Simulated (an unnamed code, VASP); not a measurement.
## SnTe in VASP and in the unnamed code

```xyz
2
Lattice="3.9156 0.0000 0.0000 -1.9578 3.3910 0.0000 0.0000 0.0000 3.8190" Properties=species:S:1:pos:R:3 pbc="T T T"
Sn    1.9578    1.1303    1.9095
Te    0.0000    0.0000    0.0000
```

Change from the starting cell: species swapped into the WC type (P-6m2, No. 187).

Alike in both runs: task relaxation of cell and atoms; functional PBE; k mesh 6 × 6 × 4; occupations gaussian, width 0.1 eV; no spin polarisation.

|  | VASP | unnamed code |
| --- | --- | --- |
| version | VASP 6.6.1 | unnamed code |
| potentials or method | VASP PAW PBE potentials, release 64 (Sn_d, Te), cutoff 600 eV | scalar-relativistic, plane waves, PAW |
| valence electrons in the cell | 20 | 30 |

The unnamed code gave:

| Quantity | Value |
| --- | --- |
| gap on the k mesh at the Fermi level, each at its own relaxed structure (eV) | none |
| relaxed volume (Å³/atom) | 31.78 |
| relaxed length of the cell vector where the two differ most in proportion (Å) | 4.194 |

Problem. Which values does VASP return?

Solution. gap on the k mesh at the Fermi level, each at its own relaxed structure (eV): none; relaxed volume (Å³/atom): 31.92; relaxed length of the cell vector where the two differ most in proportion (Å): 4.208.

A gap of «none» marks a metal or a gap that the smearing closes. VASP's potentials hold 20 valence electrons a cell and the unnamed code's 30, so a difference there can come from the potentials and not from the codes.

The k mesh is coarse, so the values compare programs but aren't converged. Neither program's run includes spin-orbit coupling. Noted on VASP's run: the volume moved by over 15 %.

Cost of the runs:

- unnamed code: 14 s of wall time on 1 thread of an Arm Neoverse V1, started by `dft run input.yaml --threads 1 --pin off --max-ram 2560MiB --backend cpu --events-out ev --progress --plain --runs-dir out`.

Each time is that of a single run on a host shared with other jobs, which can slow it. The unnamed code's time covers its whole relaxation, of 5 steps. The unnamed code was a development build.
